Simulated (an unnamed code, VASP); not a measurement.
**Two plane-wave programs on Os**

```xyz
2
Lattice="2.6933 0.0000 0.0000 -1.3467 2.3325 0.0000 0.0000 0.0000 4.2465" Properties=species:S:1:pos:R:3 pbc="T T T"
Os    0.0000    1.5550    1.0616
Os    1.3467    0.7775    3.1848
```

Alike in both runs: task single point; functional PBEsol; k mesh 22 × 22 × 12; occupations fermi-dirac, width 0.1 eV; no spin polarisation.

```csv
,VASP,unnamed code
version,VASP 6.6.1,unnamed code
potentials or method,"VASP PAW PBE potentials, release 64 (Os)","plane waves (420 eV) with PAW, scalar-relativistic"
plane-wave cutoff (eV),520,420
valence electrons in the cell,16,32
```

|  | VASP | unnamed code | unnamed code less VASP |
| --- | --- | --- | --- |
| pressure (GPa) | 20.6 | 19.5 | -1.13 |
| traceless stress, the component that is largest in VASP (GPa) | 1.54 | 1.59 | +0.053 |

VASP's potentials were made for PBE, not for PBEsol, and the unnamed code warns of the same on its side. With one functional, cell and mesh, what is left measures potentials, basis and numerics. VASP's potentials hold 16 valence electrons a cell and the unnamed code's 32, so a difference there can come from the potentials and not from the codes.

Neither program's run includes spin-orbit coupling.
